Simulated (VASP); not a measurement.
Write the native input for VASP 6.6.1 that does the following.

```
Task                   : single point
Functional             : PBE
Potentials or basis    : VASP PAW PBE potentials, release 64 (Zn, S)
Cutoff                 : 500 eV
k mesh                 : 12 × 12 × 12
Occupations            : gaussian, width 0.05 eV
Spin                   : collinear spin
Starting moments       : [0.2, 0.2] μB
Dipole correction      : no
Further INCAR settings : ALGO = Normal; EDIFF = 1e-06; NBANDS = 20
```

The structure of ZnS lies in POSCAR:

```
ZnS
1.0
    0.0000000000      2.7217991809      2.7217991809
    2.7217991809      0.0000000000      2.7217991809
    2.7217991809      2.7217991809      0.0000000000
Zn S
1 1
Direct
    0.0000000000      0.0000000000      0.0000000000
    0.7500000000      0.7500000000      0.7500000000
```

These files were run (other wordings do the same):

INCAR

```
PREC = Accurate ; ENCUT = 500
EDIFF = 1E-6 ; ISMEAR = 0
SIGMA = 0.05 ; LREAL = False
LASPH = True ; NELM = 200
ALGO = Normal ; ISIF = 2
LWAVE = False ; LCHARG = False
ISPIN = 2 ; MAGMOM = 0.2 0.2
LORBIT = 11 ; GGA = PE
NBANDS = 20 ; GGA_COMPAT = False
```

KPOINTS

```
regular mesh
0
Gamma
  12 12 12
```

Potentials or basis: VASP PAW PBE potentials, release 64 (Zn, S).

The run is started by

```console
$ cat potpaw_PBE.64/Zn/POTCAR potpaw_PBE.64/S/POTCAR > POTCAR
$ mpirun -np 1 vasp_std > vasp.out
```

It gave:

| Item | Value |
| --- | --- |
| Pressure | 0.2 GPa |
| Band gap on the k mesh | 2.02 eV |
| Net moment | 0.00 μB per cell |
| Valence electrons inside the program's atomic spheres | Zn 10.77; S 3.74 |

Wall time 65 s on 1 thread of Intel(R) Xeon(R) Processor (Emerald Rapids), on a shared host, peak memory 0.22 GiB.
